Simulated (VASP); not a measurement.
A run of VASP 6.6.1 is set up as follows.

Contents of INCAR:

```
ALGO     = Normal         # electronic algorithm
EDIFF    = 1E-6           # SCF threshold, eV
ENCUT    = 600            # plane-wave cutoff, eV
GGA      = CA             # functional
GGA_COMPAT= False        
ISIF     = 2              # what is computed and relaxed
ISMEAR   = 1              # smearing method
LASPH    = True           # aspherical terms in the spheres
LCHARG   = True           # write CHGCAR
LELF     = True           # ELF
LREAL    = False          # projectors in reciprocal space
LVHAR    = True         
LWAVE    = False          # write WAVECAR
NBANDS   = 16             # bands
NELM     = 120            # most SCF steps
PREC     = Accurate       # precision mode
SIGMA    = 0.05           # smearing width, eV
```

KPOINTS

```
k-points
0
Gamma
  6 6 6
```

The input POSCAR:

```
O
1.0
    4.0483990000      0.0000000000      0.0000000000
    0.0000000000      4.0483990000      0.0000000000
    0.0000000000      0.0000000000      4.0483990000
O
3
Direct
    0.0000000000      0.5000000000      0.0000000000
    0.0000000000      0.0000000000      0.5000000000
    0.5000000000      0.0000000000      0.0000000000
```

Potentials or basis: VASP PAW LDA potentials, release 64 (O).

Launch:

```bash
$ cat potpaw_LDA.64/O/POTCAR > POTCAR
$ mpirun -np 1 vasp_std > vasp.out
```

Question: Estimate the pressure.

Answer: -15.6 GPa.

Question: Estimate the band gap on the k mesh.

Answer: Zero (band 9 reaches -5.59 eV, above the bottom of band 10 at -6.27 eV).

Cost: the LDA single point behind this (3 atoms in its input) took 22 s of wall time on one MPI rank of Intel Xeon 8259CL. The host was shared with other jobs, which can slow a run.
